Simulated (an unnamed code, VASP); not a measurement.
# Two plane-wave programs on SnO

```
CELL_PARAMETERS angstrom
3.83799 0.00000 0.00000
0.00000 3.83799 0.00000
0.00000 0.00000 4.76305
ATOMIC_POSITIONS crystal
Sn 0.50000 0.00000 0.24312
Sn 0.00000 0.50000 0.75688
O 0.00000 0.00000 0.00000
O 0.50000 0.50000 0.00000
```

Alike in both runs: task relaxation of cell and atoms; functional PBEsol; k mesh 12 × 12 × 10; occupations gaussian, width 0.1 eV; no spin polarisation.

|  | VASP | unnamed code |
| --- | --- | --- |
| version | VASP 6.6.1 | unnamed code |
| potentials or method | VASP PAW PBE potentials, release 64 (Sn_d, O) | scalar-relativistic, plane waves, PAW |
| plane-wave cutoff (eV) | 600 | 420 |
| valence electrons in the cell | 40 | 40 |

|  | VASP | unnamed code | unnamed code less VASP |
| --- | --- | --- | --- |
| gap on the k mesh at the Fermi level, each at its own relaxed structure (eV) | none | none | - |
| relaxed volume (Å³/atom) | 17.13 | 17.20 | +0.072 |
| relaxed length of the cell vector where the two differ most in proportion (Å) | 4.731 | 4.751 | +0.0196 |

VASP's potentials were made for PBE, not for PBEsol. A gap of «none» marks a metal or a gap that the smearing closes.

Cost of the runs:

|  | VASP | unnamed code |
| --- | --- | --- |
| wall time | not given | 119 s |
| run on | 1 core | 1 thread |
| processor | Intel Xeon 6975P-C (Granite Rapids) | Intel Xeon Platinum 8259CL (Skylake/Cascade Lake) |
| launch command | `mpirun -np 1 vasp_std > vasp.out` | `dft run input.yaml --threads 1 --pin off --max-ram 2560MiB --backend cpu --events-out ev --progress --plain --runs-dir out` |

Each run was timed once on a host shared with other jobs, which can slow it. The unnamed code's time covers its whole relaxation, of 7 steps. The unnamed code was a development build. These times show the scale of the cost.
